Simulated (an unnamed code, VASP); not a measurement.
# Na2S: VASP beside the unnamed code

INCAR

```
PREC = Accurate ; ENCUT = 500
EDIFF = 1E-6 ; ISMEAR = 0
SIGMA = 0.05 ; LREAL = F
LASPH = T ; NELM = 120
ALGO = Normal ; ISIF = 2
LWAVE = F ; LCHARG = F
GGA = PE ; IVDW = 12
NBANDS = 17 ; GGA_COMPAT = F
```

File KPOINTS:

```
regular mesh
0
Gamma
  6 6 6
```

POSCAR

```
Na2S
1.0
    0.0000000000      3.2211834922      3.2211834922
    3.2211834922      0.0000000000      3.2211834922
    3.2211834922      3.2211834922      0.0000000000
S Na
1 2
Direct
    0.0000000000      0.0000000000      0.0000000000
    0.2500000000      0.2500000000      0.2500000000
    0.7500000000      0.7500000000      0.7500000000
```

Input for the unnamed code:

```yaml
crystal:
  lattice:
    - [0.0, 3.2211834922, 3.2211834922]
    - [3.2211834922, 0.0, 3.2211834922]
    - [3.2211834922, 3.2211834922, 0.0]
  atoms:
    - { symbol: S, position: [0.0, 0.0, 0.0] }
    - { symbol: Na, position: [0.25, 0.25, 0.25] }
    - { symbol: Na, position: [0.75, 0.75, 0.75] }
basis:
  ecutwfc: 420
kpoints:
  mp_grid: { grid: [6, 6, 6] }
hamiltonian:
  xc: pbe
  dispersion: d3bj
scf:
  occupations: { method: gaussian, width: 0.05 }
output:
  forces: true
  stress: true
  eigenvalues: true
```

Alike in both runs: task single point; functional PBE; dispersion D3(BJ); k mesh 6 × 6 × 6; occupations gaussian, width 0.05 eV; no spin polarisation.

|  | VASP | unnamed code |
| --- | --- | --- |
| version | VASP 6.6.1 | unnamed code |
| potentials or method | VASP PAW PBE potentials, release 64 (S, Na_pv) | scalar-relativistic, plane waves, PAW |
| plane-wave cutoff (eV) | 500 | 420 |
| valence electrons in the cell | 20 | 24 |

```csv
,VASP,unnamed code,unnamed code less VASP
gap on the k mesh at the Fermi level (eV),2.64,2.64,+0.002
least direct gap on the mesh (eV),2.64,2.64,+0.002
pressure (GPa),0.0,0.0,-0.01
```

VASP's potentials hold 20 valence electrons a cell and the unnamed code's 24, so a difference there can come from the potentials and not from the codes.

Run times:

- unnamed code: 2.2 s of wall time on 1 thread of an Arm Neoverse N1, started by `dft run input.yaml --threads 1 --pin off --max-ram 2560MiB --backend cpu --events-out ev --progress --plain --runs-dir out`.

Each run was timed once on a shared host, so it is rough. A run may also have computed things that aren't shown. The unnamed code was a development build.
